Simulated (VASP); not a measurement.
A run of VASP 6.6.1 is set up as follows.

POSCAR

```
MgSe
1.0
    0.0000000000      2.9735406500      2.9735406500
    2.9735406500      0.0000000000      2.9735406500
    2.9735406500      2.9735406500      0.0000000000
Mg Se
1 1
Direct
    0.0000000000      0.0000000000      0.0000000000
    0.2500000000      0.2500000000      0.2500000000
```

File INCAR.step1:

```
SYSTEM = MgSe
PREC = Accurate
ENCUT = 500
EDIFF = 1E-8
ISMEAR = 0
SIGMA = 0.01
LREAL = .False.
LASPH = .True.
NELM = 100
ALGO = Normal
LWAVE = .True.
LCHARG = .False.
```

The input INCAR.step2:

```
SYSTEM = MgSe
PREC = Accurate
ENCUT = 500
EDIFF = 1E-8
ISMEAR = 0
SIGMA = 0.01
LREAL = .False.
LASPH = .True.
NELM = 1
ALGO = Exact
LWAVE = .True.
LCHARG = .False.
NBANDS = 124
LOPTICS = .True.
ISTART = 1
```

File INCAR.step3:

```
SYSTEM = MgSe
PREC = Accurate
ENCUT = 500
EDIFF = 1E-8
ISMEAR = 0
SIGMA = 0.01
LREAL = .False.
LASPH = .True.
ALGO = EVGW0
LWAVE = .False.
LCHARG = .False.
NELMGW = 1
NBANDS = 124
ENCUTGW = 150.0
NOMEGA = 96
PRECFOCK = Fast
ISTART = 1
NBANDSGW = 12
OMEGAMAX = 20
```

File KPOINTS:

```
Automatic mesh
0
Gamma
  4 4 4
  0 0 0
```

Potentials or basis: VASP PAW LDA potentials, release 64 (Mg_GW, Se_GW).

The run is started by

```sh
$ cat potpaw_LDA.64/Mg_GW/POTCAR potpaw_LDA.64/Se_GW/POTCAR > POTCAR
$ cp INCAR.step1 INCAR
$ mpirun -np 1 vasp_std > vasp.out
$ cp INCAR.step2 INCAR
$ mpirun -np 1 vasp_std > vasp.out
$ cp INCAR.step3 INCAR
$ mpirun -np 1 vasp_std > vasp.out
```

(1) What does it give for the quasiparticle gap?

(2) What does it give for the least direct quasiparticle gap?

(3) What does it give for the band gap of the starting levels on the mesh?

(4) What does it give for the least direct gap of the starting levels on the mesh?

Results:

(1) 3.98 eV.

(2) 3.98 eV.

(3) 2.38 eV.

(4) 2.38 eV.

Caveat: the k points lie up to 0.46 Å⁻¹ apart; bands, screening cutoff and mesh are small and nothing is extrapolated, so the quasiparticle values aren't converged.

Time and hardware: the VASP run behind this (2 atoms in its input) needed 93 s of wall time on one MPI rank of Intel Xeon 6975P-C (Granite Rapids). The host was shared, so the time is rough.
